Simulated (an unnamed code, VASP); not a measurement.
# One calculation of HBr, two programs

```
H Br
1.0
     0.00000    3.85497    3.85601
     1.67141    0.00000    3.85601
     1.67141    3.85497    0.00000
H Br
1 1
Direct
  0.00000 0.00000 0.00000
  0.50000 0.50000 0.50000
```

Alike in both runs: task electric field gradients; functional PBEsol; k mesh 9 × 9 × 9; occupations fermi-dirac, width 0.02 eV; no spin polarisation.

|  | VASP | unnamed code |
| --- | --- | --- |
| version | VASP 6.6.1 | unnamed code |
| potentials or method | VASP PAW PBE potentials, release 64 (H, Br), cutoff 520 eV | all-electron PAW with datasets made for the crystal, scalar-relativistic |

```tsv
	VASP	unnamed code	unnamed code less VASP
gap on the k mesh at the Fermi level (eV)	1.44	1.44	0.000
pressure (GPa)	0.0	0.0	+0.01
size of Vzz on the site where it differs most (V/Å²)	655.6	682.5	+26.88
```

VASP's potentials were made for PBE, not for PBEsol. The unnamed code ran all-electron here, and VASP with PAW potentials.

Time and hardware:

|  | VASP | unnamed code |
| --- | --- | --- |
| wall time | not given | 12 s |
| run on | 1 core | 1 thread |
| processor | Intel Xeon Platinum 8488C (Sapphire Rapids) | Intel Xeon Platinum 8259CL (Skylake/Cascade Lake) |
| launch command | `mpirun -np 1 vasp_std > vasp.out` | `dft run input.yaml --threads 1 --pin off --max-ram 2048MiB --backend cpu --events-out ev --progress --plain --runs-dir out` |

Each time is that of a single run on a host shared with other jobs, which can slow it. A run may also have computed things that aren't shown. The unnamed code was a development build. These times show the scale of the cost.
